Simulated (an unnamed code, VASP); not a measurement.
**Two plane-wave programs on Au**

INCAR

```
SYSTEM = Au
PREC = Accurate
ENCUT = 520
EDIFF = 1E-6
ISMEAR = 0
SIGMA = 0.1
LREAL = .False.
LASPH = .True.
NELM = 100
ALGO = Normal
ISIF = 2
LWAVE = .False.
LCHARG = .False.
LDIPOL = .True.
IDIPOL = 3
DIPOL = 0.5 0.5 0.500
GGA = PS
NBANDS = 48
```

The input KPOINTS:

```
Automatic mesh
0
Gamma
  14 14 1
  0 0 0
```

POSCAR

```
Au
1.0
    2.8200300622      0.0000000000      0.0000000000
   -1.4100150311      2.5170030989      0.0000000000
    0.0000000000      0.0000000000     29.4020326985
Au
7
Direct
    0.6638639510      0.3277279020      0.2550844044
    0.3361360490      0.6722720980      0.3367229363
    0.6638639510      0.3277279020      0.4183614681
    0.3361360490      0.6722720980      0.5000000000
    0.6638639510      0.3277279020      0.5816385319
    0.3361360490      0.6722720980      0.6632770637
    0.6638639510      0.3277279020      0.7449155956
```

Input for the unnamed code:

```yaml
crystal:
  lattice:
    - [2.8200300622, 0.0, 0.0]
    - [-1.4100150311, 2.5170030989, 0.0]
    - [0.0, 0.0, 29.4020326985]
  atoms:
    - { symbol: Au, position: [0.663863951, 0.327727902, 0.2550844044] }
    - { symbol: Au, position: [0.336136049, 0.672272098, 0.3367229363] }
    - { symbol: Au, position: [0.663863951, 0.327727902, 0.4183614681] }
    - { symbol: Au, position: [0.336136049, 0.672272098, 0.5] }
    - { symbol: Au, position: [0.663863951, 0.327727902, 0.5816385319] }
    - { symbol: Au, position: [0.336136049, 0.672272098, 0.6632770637] }
    - { symbol: Au, position: [0.663863951, 0.327727902, 0.7449155956] }
basis:
  ecutwfc: 420
kpoints:
  mp_grid: { grid: [14, 14, 1] }
hamiltonian:
  xc: pbesol
scf:
  occupations: { method: gaussian, width: 0.1 }
output:
  forces: true
  stress: true
  eigenvalues: true
  write_density: true
  write_potential: true
  elf: true
  volumetric_format: npy
efield:
  axis: 3
  dipole_correction: true
  ramp_width: 0.04
```

Alike in both runs: task single point; functional PBEsol; k mesh 14 × 14 × 1; occupations gaussian, width 0.1 eV; no spin polarisation.

|  | VASP | unnamed code |
| --- | --- | --- |
| version | VASP 6.6.1 | unnamed code |
| potentials or method | VASP PAW PBE potentials, release 64 (Au) | scalar-relativistic, plane waves, PAW |
| plane-wave cutoff (eV) | 520 | 420 |
| valence electrons in the cell | 77 | 133 |

The unnamed code gave:

```
gap on the k mesh at the Fermi level (eV) : none
rms of the force components (eV/Å)        : 0.037
```

**Question.** Estimate VASP's values.

**Answer.** gap on the k mesh at the Fermi level (eV): none; rms of the force components (eV/Å): 0.036.

VASP's potentials were made for PBE, not for PBEsol. Atom by atom the forces differ by 0.003 eV/Å (rms over components). A gap of «none» marks a metal or a gap that the smearing closes. VASP's potentials hold 77 valence electrons a cell and the unnamed code's 133, so a difference there can come from the potentials and not from the codes. The unnamed code's warnings: xc potential rough in thin density.

Neither program's run includes spin-orbit coupling.

How long it took:

- unnamed code: 52 s of wall time on 1 thread of an Intel Xeon 6975P-C (Granite Rapids), started by `dft run input.yaml --threads 1 --pin off --max-ram 2560MiB --backend cpu --events-out ev --progress --plain --runs-dir out`.

Each run was timed once on a host shared with other jobs, which can slow it. A run may also have computed things that aren't shown. The unnamed code was a development build.
